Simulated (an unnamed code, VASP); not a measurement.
# Two plane-wave programs on AlN

Contents of POSCAR:

```
AlN
1.0
    0.0000000000      2.0350814698      2.0350814698
    2.0350814698      0.0000000000      2.0350814698
    2.0350814698      2.0350814698      0.0000000000
Al N
1 1
Direct
    0.5000000000      0.5000000000      0.5000000000
    0.0000000000      0.0000000000      0.0000000000
```

INCAR.step1

```
SYSTEM = AlN
PREC = Accurate
ENCUT = 520
EDIFF = 1E-5
ISMEAR = 0
SIGMA = 0.02
LREAL = .FALSE.
LASPH = .TRUE.
NELM = 60
ALGO = Normal
ISIF = 2
LWAVE = .TRUE.
LCHARG = .FALSE.
NBANDS = 11
GGA = PE
```

INCAR.step2

```
SYSTEM = AlN
PREC = Accurate
ENCUT = 520
EDIFF = 1E-7
ISMEAR = 0
SIGMA = 0.02
LREAL = .FALSE.
LASPH = .TRUE.
NELM = 60
ALGO = Normal
ISIF = 2
LWAVE = .FALSE.
LCHARG = .FALSE.
GGA = PE
LHFCALC = .TRUE.
HFSCREEN = 0.2079
PRECFOCK = Normal
NBANDS = 11
ISTART = 1
```

Contents of KPOINTS:

```
Automatic mesh
0
G
  6 6 6
  0 0 0
```

Input for the unnamed code:

```yaml
crystal:
  lattice:
    - [0.0, 2.0350814698, 2.0350814698]
    - [2.0350814698, 0.0, 2.0350814698]
    - [2.0350814698, 2.0350814698, 0.0]
  atoms:
    - { symbol: Al, position: [0.5, 0.5, 0.5] }
    - { symbol: "N", position: [0.0, 0.0, 0.0] }
basis:
  ecutwfc: 420
kpoints:
  mp_grid: { grid: [6, 6, 6] }
hamiltonian:
  xc: hse06
scf:
  occupations: { method: gaussian, width: 0.02 }
output:
  forces: true
  stress: true
  eigenvalues: true
```

Alike in both runs: task single point; functional HSE06; k mesh 6 × 6 × 6; occupations gaussian, width 0.02 eV; no spin polarisation.

|  | VASP | unnamed code |
| --- | --- | --- |
| version | VASP 6.6.1 | unnamed code |
| potentials or method | VASP PAW PBE potentials, release 64 (Al, N) | scalar-relativistic, plane waves, PAW |
| plane-wave cutoff (eV) | 520 | 420 |
| valence electrons in the cell | 8 | 8 |

The unnamed code gave:

```
gap on the k mesh at the Fermi level (eV) : 5.83
least direct gap on the mesh (eV)         : 6.89
pressure (GPa)                            : -7.8
```

Question: What did VASP give for the same quantities?

Answer: gap on the k mesh at the Fermi level (eV): 5.76; least direct gap on the mesh (eV): 6.89; pressure (GPa): -7.7.

The unnamed code's warnings: stress exchange threshold loose, stress scf threshold loose.

The k mesh is coarse, so the values compare programs but aren't converged.

How long it took:

|  | unnamed code | VASP |
| --- | --- | --- |
| wall time | 3.1 s | not given |
| run on | 4 threads | 1 core |
| processor | Arm Neoverse V1 | Intel Xeon 6975P-C (Granite Rapids) |
| launch command | `dft run input.yaml --threads 4 --pin off --max-ram 10240MiB --backend cpu --events-out ev --progress --plain --runs-dir out` | `mpirun -np 1 vasp_std > vasp.out` |

Each run was timed once on a host shared with other jobs, which can slow it. A time includes anything else that the run computed. The unnamed code was a development build. These times show the scale of the cost.
